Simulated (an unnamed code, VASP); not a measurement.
**BAs in VASP and in the unnamed code**

Contents of POSCAR:

```
BAs
1.0
    0.0000000000      2.3885000000      2.3885000000
    2.3885000000      0.0000000000      2.3885000000
    2.3885000000      2.3885000000      0.0000000000
B As
1 1
Direct
    0.0271935965      0.0271935965      0.0271935965
    0.7500000000      0.7500000000      0.7500000000
```

The input INCAR.step1:

```
PREC     = Accurate       # precision mode
ENCUT    = 550            # plane-wave cutoff, eV
ISMEAR   = 0              # smearing method
SIGMA    = 0.05           # smearing width, eV
LREAL    = False          # projectors in reciprocal space
LASPH    = True           # aspherical terms in the spheres
NELM     = 120            # most SCF steps
NBANDS   = 11             # bands
GGA      = PE             # functional
ALGO     = Normal         # electronic algorithm
EDIFF    = 1E-5           # SCF threshold, eV
LWAVE    = True           # write WAVECAR
LCHARG   = False          # write CHGCAR
GGA_COMPAT= False
```

INCAR.step2

```
PREC     = Accurate       # precision mode
ENCUT    = 550            # plane-wave cutoff, eV
EDIFF    = 1E-6           # SCF threshold, eV
ISMEAR   = 0              # smearing method
SIGMA    = 0.05           # smearing width, eV
LREAL    = False          # projectors in reciprocal space
LASPH    = True           # aspherical terms in the spheres
NELM     = 120            # most SCF steps
ALGO     = Normal         # electronic algorithm
ISIF     = 2              # what is computed and relaxed
LWAVE    = False          # write WAVECAR
LCHARG   = True           # write CHGCAR
METAGGA  = R2SCAN         # meta-GGA
LMIXTAU  = True         
LELF     = True           # ELF
LVHAR    = True         
NBANDS   = 11             # bands
ISTART   = 1            
GGA_COMPAT= False
```

File KPOINTS:

```
Automatic mesh
0
Gamma
  10 10 10
```

Input for the unnamed code:

```yaml
crystal:
  lattice:
    - [0.0, 2.3885, 2.3885]
    - [2.3885, 0.0, 2.3885]
    - [2.3885, 2.3885, 0.0]
  atoms:
    - { symbol: B, position: [0.0271935965, 0.0271935965, 0.0271935965] }
    - { symbol: As, position: [0.75, 0.75, 0.75] }
basis:
  ecutwfc: 500
kpoints:
  mp_grid: { grid: [10, 10, 10] }
hamiltonian:
  xc: r2scan
scf:
  occupations: { method: gaussian, width: 0.05 }
output:
  forces: true
  stress: true
  eigenvalues: true
```

Change from the starting cell: all B atoms moved +0.225 Å, as atom 1 along Cartesian [1 1 1].

Alike in both runs: task single point; functional r2SCAN; k mesh 10 × 10 × 10; occupations gaussian, width 0.05 eV; no spin polarisation.

```csv
,VASP,unnamed code
version,VASP 6.6.1,unnamed code
potentials or method,"VASP PAW PBE potentials, release 64 (B, As), cutoff 550 eV","scalar-relativistic, plane waves, PAW"
valence electrons in the cell,8,18
```

|  | VASP | unnamed code | unnamed code less VASP |
| --- | --- | --- | --- |
| gap on the k mesh at the Fermi level (eV) | none | none | - |
| pressure (GPa) | 3.3 | 2.9 | -0.31 |
| traceless stress, the component that is largest in VASP (GPa) | -2.82 | -2.72 | +0.103 |
| rms of the force components (eV/Å) | 1.438 | 1.431 | -0.0071 |

VASP's potentials were made for PBE, not for r2SCAN. Atom by atom the forces differ by 0.007 eV/Å (rms over components). A gap of «none» marks a metal or a gap that the smearing closes. With one functional, cell and mesh, what is left measures potentials, basis and numerics. VASP's potentials hold 8 valence electrons a cell and the unnamed code's 18, so a difference there can come from the potentials and not from the codes.

Run times:

- unnamed code: 5.9 s of wall time on 1 thread of an Intel Xeon Platinum 8488C (Sapphire Rapids), started by `dft run input.yaml --threads 1 --pin off --max-ram 2560MiB --backend cpu --events-out ev --progress --plain --runs-dir out`.

Each run was timed once on a host shared with other jobs, which can slow it. A run may also have computed things that aren't shown. The unnamed code was a development build.
